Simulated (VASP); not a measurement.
Here is a VASP 6.6.1 calculation.

File INCAR:

```
  PREC = Accurate
  ENCUT = 520
  EDIFF = 1E-6
  ISMEAR = 0
  SIGMA = 0.05
  LREAL = False
  LASPH = True
  NELM = 100
  ALGO = Normal
  ISIF = 2
  LWAVE = False
  LCHARG = False
  GGA = PE
  NBANDS = 16
```

Contents of KPOINTS:

```
regular mesh
0
Gamma
  12 12 6
```

The input POSCAR:

```
Si
1.0
    3.9858700817      0.0000000000      0.0000000000
   -1.9929350409      3.2184052955      0.0000000000
    0.0000000000      0.0000000000      6.3646810974
Si
4
Direct
    0.3333333333      0.6666666667      0.0629320729
    0.6666666667      0.3333333333      0.5629320729
    0.3333333333      0.6666666667      0.4370679271
    0.6666666667      0.3333333333      0.9370679271
```

Potentials or basis: VASP PAW PBE potentials, release 64 (Si).

Command:

```console
$ cat potpaw_PBE.64/Si/POTCAR > POTCAR
$ mpirun -np 1 vasp_std > vasp.out
```

(1) Estimate the band gap on the k mesh.

(2) Predict the pressure.

(3) Estimate the largest force.

## Answers

(1) zero (bands 8 and 9 overlap by 0.08 eV).

(2) 0.3 GPa.

(3) 0.608 eV/Å.

Caveat: the cell differs from its parent crystal (engineering shear strain xy +0.0000, strain +e along x and -e along y +0.0350); the stress differs along the axes, from -6 to 7 GPa; semilocal functionals underestimate gaps, and a narrow one can read as zero.

Run time: the PBE single point behind this (4 atoms in its input) needed 83 s (wall time) on one MPI rank of Intel Xeon 6975P-C (Granite Rapids). The host was shared, so the time is rough.
